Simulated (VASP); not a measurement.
# SnBi2O (Cmmm) in VASP: further runs, part 2 of 2

VASP 6.6.1.

**3. Relaxation of cell and atoms, PBE**

This run uses another cell than the first one, of 25.52 Å³/atom.

The input, INCAR:

```
ALGO = Normal
EDIFF = 1E-7
EDIFFG = -0.04
ENCUT = 600
GGA = PE
IBRION = 2
ISIF = 3
ISMEAR = 0
LASPH = T
LCHARG = F
LREAL = F
LWAVE = F
NELM = 60
NSW = 90
PREC = Accurate
SIGMA = 0.1
```

The input, KPOINTS:

```
k-points
0
Gamma
  4 4 4
```

The input, POSCAR:

```
SnBi2O
1.0
    2.5563588100     -3.3085504400      0.0000000000
    2.5563588100      3.3085504400      0.0000000000
    0.0000000000      0.0000000000      6.0356950300
Sn Bi O
1 2 1
Direct
    0.0000000000      0.0000000000      0.0000000000
    0.5000000000      0.5000000000      0.7987038700
    0.5000000000      0.5000000000      0.2012961300
    0.0000000000      0.0000000000      0.5000000000
```

Potentials or basis: VASP PAW PBE potentials, release 64 (Sn_d, Bi_d, O).

The run is started by

```
$ cat potpaw_PBE.64/Sn_d/POTCAR potpaw_PBE.64/Bi_d/POTCAR potpaw_PBE.64/O/POTCAR > POTCAR
$ mpirun -np 1 vasp_std > vasp.out
```

OUTCAR:

```text
EDIFF = 1E-7
   EDIFFG = -0.04
   ENCUT = 600
   GGA = PE
   IBRION = 2
   ISIF = 3
   ISMEAR = 0
   LASPH = T
   LREAL = F
   NELM = 60
   NSW = 90
   PREC = Accurate

 ion  position               nearest neighbor table
   1  0.000  0.000  0.000-   2 2.83   3 2.83   2 2.83   3 2.83   2 3.52   3 3.52   2 3.52   3 3.52

   2  0.500  0.500  0.799-   3 2.43   1 2.83   1 2.83   1 3.52   1 3.52   3 3.61
   3  0.500  0.500  0.201-   2 2.43   1 2.83   1 2.83   1 3.52   1 3.52   2 3.61
   4  0.000  0.000  0.500-

  LATTYP: Found a base centered orthorhombic cell.
 ALAT       =     5.1127176200
 B/A-ratio  =     1.2942433695
 C/A-ratio  =     1.1805257944

  Lattice vectors:

 A1 = (   2.5563588100,  -3.3085504400,   0.0000000000)
 A2 = (   2.5563588100,   3.3085504400,   0.0000000000)
 A3 = (   0.0000000000,   0.0000000000,   6.0356950300)

Analysis of symmetry for initial positions (statically):
=====================================================================
 Subroutine PRICEL returns:
 Original cell was already a primitive cell.

 Routine SETGRP: Setting up the symmetry group for a
 base centered orthorhombic supercell.

 Subroutine GETGRP returns: Found  8 space group operations
 (whereof  8 operations were pure point group operations)
 out of a pool of  8 trial point group operations.

The static configuration has the point symmetry D_2h.

Analysis of symmetry for dynamics (positions and initial velocities):
=====================================================================
 Subroutine PRICEL returns:
 Original cell was already a primitive cell.

 Routine SETGRP: Setting up the symmetry group for a
 base centered orthorhombic supercell.

 Subroutine GETGRP returns: Found  8 space group operations
 (whereof  8 operations were pure point group operations)
 out of a pool of  8 trial point group operations.

The dynamic configuration has the point symmetry D_2h.

 Subroutine INISYM returns: Found  8 space group operations
 (whereof  8 operations are pure point group operations),
 and found     1 'primitive' translations

----------------------------------------------------------------------------------------

                                     Primitive cell

  volume of cell :     102.0979

  direct lattice vectors                    reciprocal lattice vectors
     2.556358810 -3.308550440  0.000000000     0.195590696 -0.151123584  0.000000000
     2.556358810  3.308550440  0.000000000     0.195590696  0.151123584  0.000000000
     0.000000000  0.000000000  6.035695030     0.000000000  0.000000000  0.165681002

  length of vectors
     4.181085550  4.181085550  6.035695030     0.247172123  0.247172123  0.165681002

  position of ions in fractional coordinates (direct lattice)
     0.000000000  0.000000000  0.000000000
     0.500000000  0.500000000  0.798703870
     0.500000000  0.500000000  0.201296130
     0.000000000  0.000000000  0.500000000

  ion indices of the primitive-cell ions
   primitive index   ion index
                 1           1
                 2           2
                 3           3
                 4           4

----------------------------------------------------------------------------------------

 KPOINTS: k-points

Automatic generation of k-mesh.
 Grid dimensions read from file:
 generate k-points for:    4    4    4

 Generating k-lattice:

  Cartesian coordinates                     Fractional coordinates (reciprocal lattice)
     0.048897674 -0.037780896  0.000000000     0.250000000 -0.000000000  0.000000000
     0.048897674  0.037780896  0.000000000    -0.000000000  0.250000000  0.000000000
     0.000000000  0.000000000  0.041420250     0.000000000  0.000000000  0.250000000

  Length of vectors
     0.061793031  0.061793031  0.041420250

  Shift w.r.t. Gamma in fractional coordinates (k-lattice)
     0.000000000  0.000000000  0.000000000

 Subroutine IBZKPT returns following result:
 ===========================================

 Found     21 irreducible k-points:

 Following reciprocal coordinates:
            Coordinates               Weight
  0.000000  0.000000  0.000000      1.000000
  0.250000  0.000000  0.000000      4.000000
  0.500000  0.000000  0.000000      2.000000
  0.250000  0.250000  0.000000      2.000000
  0.500000  0.250000  0.000000      4.000000
 -0.250000  0.250000  0.000000      2.000000
[... 13 lines left out ...]
 -0.250000  0.250000  0.500000      2.000000
  0.500000  0.500000  0.500000      1.000000
   k-points           NKPTS =     21   k-points in BZ     NKDIM =     21   number of bands    NBANDS=     30
   number of dos      NEDOS =    301   number of ions     NIONS =      4
   total plane-waves  NPLWV =  62208
   dimension x,y,z NGX =    36 NGY =   36 NGZ =   48
   dimension x,y,z NGXF=    72 NGYF=   72 NGZF=   96
   ions per type =               1   2   1
   NGX,Y,Z   is equivalent  to a cutoff of  14.31, 14.31, 13.22 a.u.
   NGXF,Y,Z  is equivalent  to a cutoff of  28.63, 28.63, 26.44 a.u.
 SYSTEM =  unknown system
   PREC   = accura    normal or accurate (medium, high low for compatibility)
   ISTART =      0    job   : 0-new  1-cont  2-samecut
   ICHARG =      2    charge: 1-file 2-atom 10-const
   ISPIN  =      1    spin polarized calculation?
   LNONCOLLINEAR =      F non collinear calculations
   LSORBIT =      F    spin-orbit coupling
   LASPH  =      T    aspherical Exc in radial PAW
   ENCUT  =  600.0 eV  44.10 Ry    6.64 a.u.   8.35  8.35 12.05*2*pi/ulx,y,z
   NELM   =     60;   NELMIN=  2; NELMDL= -5     # of ELM steps
   EDIFF  = 0.1E-06   stopping-criterion for ELM
   LREAL  =      F    real-space projection
   EDIFFG = -.4E-01   stopping-criterion for IOM
   NSW    =     90    number of steps for IOM
   IBRION =      2    ionic relax: 0-MD 1-quasi-New 2-CG
   NFREE  =      1    steps in history (QN), initial steepest desc. (CG)
   ISIF   =      3    stress and relaxation
   ISYM   =      2    0-nonsym 1-usesym 2-fastsym
   POTIM  = 0.5000    time-step for ionic-motion
   TEBEG  =    0.0;   TEEND  =   0.0 temperature during run
   PSTRESS=    0.0 pullay stress
   NELECT =      50.0000    total number of electrons
   NUPDOWN=      -1.0000    fix difference up-down
   EMIN   =  10.00;   EMAX   =-10.00  energy-range for DOS
   EFERMI =   0.00;   METHOD = LEGACY
   ISMEAR =     0;   SIGMA  =   0.10  broadening in eV -4-tet -1-fermi 0-gaus
   EFERMI_NEDOS =   21; number of points for ismear=-14 and -15
   IALGO  =     38    algorithm
   IMIX   =      4    mixing-type and parameters
     AMIX     =   0.40;   BMIX     =  1.00
     AMIX_MAG =   1.60;   BMIX_MAG =  1.00
  volume/ion in A,a.u.               =      25.52       172.25
  Fermi-wavevector in a.u.,A,eV,Ry     =   1.290405  2.438511 22.655658  1.665144
  Thomas-Fermi vector in A             =   2.422238
   LORBIT       =      0    0 simple, 1 ext, 2 COOP (PROOUT), +10 PAW based schemes
   GGA     = PE    functional components
   LHFCALC =     F    Hartree Fock is set to
   AEXX    =    0.0000 exact exchange contribution
   IVDW    =     0    specifies the selected vdW correction
   LEPSILON=     F    determine dielectric tensor
   LRPA    =     F    only Hartree local field effects (RPA)
 conjugate gradient relaxation of ions
 non-spin polarized calculation
 Gauss-broadening in eV      SIGMA  =   0.10
  energy-cutoff  :      600.00
  volume of cell :      102.10
 maximum number of plane-waves:      3439
 NGX is ok and might be reduce to    36

--------------------------------------- Ionic step        1  -------------------------------------------

 number of electron      50.0000008 magnetization

 Free energy of the ion-electron system (eV)
  ---------------------------------------------------
  ext. energy  EPLUGINS =         0.00000000
  ---------------------------------------------------
  free energy    TOTEN  =       -12.05742761 eV

  energy without entropy =      -12.04024297  energy(sigma->0) =      -12.04883529

------------------------ aborting loop because EDIFF is reached ----------------------------------------

  FORCE on cell =-STRESS in cart. coord.  units (eV):
  Direction    XX          YY          ZZ          XY          YZ          ZX
  --------------------------------------------------------------------------------------
  -------------------------------------------------------------------------------------
  Total       14.4895725     -1.3735383     19.7637816     -0.0000000      0.0000000      0.0000000
  in kB      227.3784489    -21.5543291    310.1442782     -0.0000000      0.0000000      0.0000000
  external PRESSURE =     171.9894660 kB  Pullay stress =       0.0000000 kB
[... 1498 lines left out ...]
     29       7.7187      0.00000
     30      10.3370      0.00000

[... ionic steps 4 to 33 ...]

--------------------------------------- Ionic step       34  -------------------------------------------

 number of electron      50.0000030 magnetization

------------------------ aborting loop because EDIFF is reached ----------------------------------------
[... 71 lines left out ...]
--------------------------------------- Ionic step       36  -------------------------------------------

 number of electron      50.0000031 magnetization

 Free energy of the ion-electron system (eV)
  ---------------------------------------------------
  ext. energy  EPLUGINS =         0.00000000
  ---------------------------------------------------
  free energy    TOTEN  =       -17.02401595 eV

  energy without entropy =      -17.02081628  energy(sigma->0) =      -17.02241611

 E-fermi :   7.9271     XC(G=0): -10.5559

 val. band max:        7.8762605509   @ k =   0.0000   0.0000   0.0000
 cond. band min:       8.0145276067   @ k =   0.2500   0.2500   0.0000
 fundamental gap:      0.1382670559
 Fermi energy:         7.9271396212
[... 722 lines left out ...]
  FREE ENERGIE OF THE ION-ELECTRON SYSTEM (eV)
  ---------------------------------------------------
  free  energy   TOTEN  =       -17.0240159507 eV

  energy  without entropy=      -17.0208162758  energy(sigma->0) =      -17.02241611

 reached required accuracy - stopping structural energy minimisation
```

OSZICAR:

```text
N       E                     dE             d eps       ncg     rms          rms(c)
DAV:   1     0.608998878868E+03    0.60900E+03   -0.28071E+04  1272   0.243E+03
DAV:   2     0.722725728024E+02   -0.53673E+03   -0.52588E+03  1272   0.618E+02
DAV:   3    -0.106625668834E+02   -0.82935E+02   -0.79810E+02  1586   0.228E+02
DAV:   4    -0.153656789580E+02   -0.47031E+01   -0.46603E+01  1404   0.556E+01
[... 479 lines left out ...]
DAV:   5    -0.170240180470E+02    0.28938E-05   -0.69168E-05  1512   0.793E-02    0.109E-02
DAV:   6    -0.170240159047E+02    0.21423E-05   -0.10112E-05  1758   0.368E-02    0.396E-03
DAV:   7    -0.170240157961E+02    0.10854E-06   -0.15432E-06  1684   0.975E-03    0.895E-04
DAV:   8    -0.170240159392E+02   -0.14312E-06   -0.25947E-07   936   0.469E-03    0.409E-04
DAV:   9    -0.170240159507E+02   -0.11448E-07   -0.23575E-08   666   0.158E-03
  36 F= -.17024016E+02 E0= -.17022416E+02  d E =-.491583E-03
```

CONTCAR:

```text
SnBi2O
   1.00000000000000
     3.0367851972391788   -1.7872537933336059    0.0000000000000000
     3.0367851972391788    1.7872537933336059    0.0000000000000000
     0.0000000000000000    0.0000000000000000    8.6108077720933149
  Sn              Bi              O
     1     2     1
Direct
     0.0000000000000000    0.0000000000000000    0.0000000000000000
     0.5000000000000000    0.5000000000000000    0.6998200494072229
     0.5000000000000000    0.5000000000000000    0.3001799505927771
     0.0000000000000000    0.0000000000000000    0.5000000000000000

  0.00000000E+00  0.00000000E+00  0.00000000E+00
  0.00000000E+00  0.00000000E+00  0.00000000E+00
  0.00000000E+00  0.00000000E+00  0.00000000E+00
  0.00000000E+00  0.00000000E+00  0.00000000E+00
```

It took 64 min on 1 thread of AMD EPYC 7R43 (Zen 3), shared host; peak memory 0.24 GiB.

What came out:

- Free energy: -17.0240 eV
- Relaxed volume: 23.37 Å³/atom
- Relaxed cell: a = 3.524 Å, b = 3.524 Å, c = 8.611 Å, α = 90.00°, β = 90.00°, γ = 60.96°
- Space group after relaxing (to 0.1 Å): Cmmm (No. 65)
- Energy gained by relaxing: 1241.6 meV/atom
- Ionic steps: 36
- Pressure after relaxing: 0.0 GPa
- Largest force after relaxing: 0.005 eV/Å
- Band gap on the k mesh: zero (bands 25 and 26 overlap by 5.09 eV)

Forces on the atoms (eV/Å):
```
Sn   0.000  0.000  0.000
Bi   0.000  0.000  0.005
Bi   0.000  0.000 -0.005
O    0.000  0.000  0.000
```

The path:
```tsv
step	energy change (eV)	largest force (eV/Å)	pressure (GPa)	volume (Å³)
1	0.0000	10.8451	17.20	102.10
2	-1.5388	0.4860	-9.82	146.07
3	-2.6795	0.3355	-6.67	120.39
4	-2.7269	0.4088	-6.06	118.85
5	-2.7573	1.2966	-2.91	113.32
6	-2.7797	0.8188	-4.45	115.64
7	-2.7801	0.8909	-4.21	115.23
8	-3.1231	0.8962	-2.26	105.61
9	-3.2833	0.7649	2.00	96.08
10	-3.5187	0.2804	0.88	95.33
11	-3.6041	2.9887	5.37	91.64
12	-3.7104	0.6578	1.55	93.92
13	-3.7209	1.2702	2.47	93.26
14	-3.7900	1.3503	2.30	93.41
15	-3.9796	1.5834	2.02	93.68
16	-4.2360	2.1190	2.59	93.38
17	-3.5148	5.0282	13.65	89.21
18	-4.1345	3.0656	4.39	92.82
19	-4.4370	1.9900	1.00	95.09
20	-4.5942	0.7847	-2.48	98.03
21	-4.5967	0.7102	-2.75	98.28
22	-4.6434	0.6898	-1.82	96.56
23	-4.7164	0.6413	1.58	91.50
24	-4.7177	0.6197	2.25	90.65
25	-4.7615	0.4083	1.96	90.60
26	-4.8316	0.2572	1.57	90.35
27	-4.8914	0.2745	0.35	92.07
28	-4.9288	0.4708	-1.00	94.44
29	-4.9299	0.5005	-1.20	94.86
30	-4.9539	0.2417	0.23	93.72
31	-4.9539	0.2469	0.20	93.74
32	-4.9628	0.1304	-0.16	93.92
33	-4.9647	0.0585	-0.40	94.05
34	-4.9661	0.0096	0.18	93.35
35	-4.9661	0.0033	0.13	93.40
36	-4.9666	0.0047	0.03	93.47
```

Final structure:
```
CELL_PARAMETERS angstrom
3.03679 -1.78725 0.00000
3.03679 1.78725 0.00000
0.00000 0.00000 8.61081
ATOMIC_POSITIONS crystal
Sn 0.00000 0.00000 0.00000
Bi 0.50000 0.50000 0.69982
Bi 0.50000 0.50000 0.30018
O 0.00000 0.00000 0.50000
```

Caveat: the k points lie up to 0.51 Å⁻¹ apart in the final cell, too coarse for converged energies and pressures of a metal; a cell axis changed by over 15 % at a fixed basis, so the end point is rough; spin-orbit coupling is left out, which moves the levels of the heavy elements.

The gap in the log of VASP goes by the Fermi energy; the results here count the filled bands.